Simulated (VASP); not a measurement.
## Hf6TaO16 (a cell with a defect): single point with PBE

Hf6TaO16 (a cell with a defect):

```
Hf Ta O
1.0
    -3.60477    3.60477    5.26471
     3.60477   -3.60477    5.26471
     3.60477    3.60477   -5.26471
Hf Ta O
6 1 16
Direct
  0.99783 0.96355 0.45482
  0.48198 0.98111 0.96543
  0.94938 0.95653 0.92850
  0.02523 0.49738 0.51393
  0.46531 0.99101 0.42464
  0.47752 0.45034 0.95506
  0.48635 0.47992 0.45651
  0.11060 0.31476 0.67795
  0.09136 0.87354 0.22037
  0.50774 0.31879 0.15774
  0.63101 0.79379 0.80768
  0.40327 0.08790 0.71272
  0.44864 0.67523 0.30096
  0.87199 0.19181 0.18146
  0.82729 0.60957 0.63478
  0.22013 0.54244 0.40799
  0.12725 0.90125 0.73284
  0.55392 0.39429 0.69710
  0.68403 0.03448 0.32318
  0.30299 0.13659 0.22051
  0.33908 0.68907 0.89501
  0.79191 0.07388 0.72816
  0.79927 0.63961 0.25047
```

```yaml
Program: VASP 6.6.1
Task: single point
Functional: PBE
Potentials_or_basis: VASP PAW PBE potentials, release 64 (Hf_pv, Ta_pv, O)
Cutoff: 520 eV
k_mesh: 1 × 1 × 1
Occupations: fermi-dirac, width 0.01 eV
Spin: no spin polarisation
```

```json
{"Largest force": "0.287 eV/Å"}
```

Forces in eV/Å, atoms in the order of the input:
```
Hf   0.026  0.011 -0.027
Hf   0.027 -0.019 -0.017
Hf   0.029 -0.034 -0.064
Hf   0.010  0.034 -0.009
Hf   0.011  0.036  0.010
Hf  -0.001  0.005 -0.036
Ta  -0.051  0.041  0.058
O   -0.099  0.033  0.077
O    0.081 -0.006  0.044
O   -0.223 -0.077  0.089
O    0.180  0.026  0.078
O    0.026 -0.007  0.009
O    0.049 -0.074  0.140
O   -0.001  0.048  0.050
O    0.001  0.104  0.196
O    0.162 -0.122 -0.204
O   -0.017 -0.004  0.041
O    0.050  0.089 -0.208
O   -0.048 -0.041 -0.027
O   -0.108  0.018 -0.147
O   -0.062 -0.021  0.043
O   -0.063  0.009 -0.102
O    0.020 -0.049  0.004
```

Levels at points of the mesh, in eV from the Fermi level:
```csv
k point,band 83,band 84,band 85,band 86,band 87,band 88
"(0.00, 0.00, 0.00)",-0.55,-0.41,-0.26,3.36,3.65,4.33
```

Run time: 66 s on 1 thread of Intel Xeon 8481C, with other jobs on the host, peak memory 0.41 GiB.

Caveat: the k points lie up to 1.06 Å⁻¹ apart, too coarse for converged energies, forces and pressures; the cell carries a net charge on a neutralising background, which shifts energy and pressure; the cell is charged against a uniform background, so pressure and absolute levels hang on convention; spin-orbit coupling is left out, which moves the levels of the heavy elements.
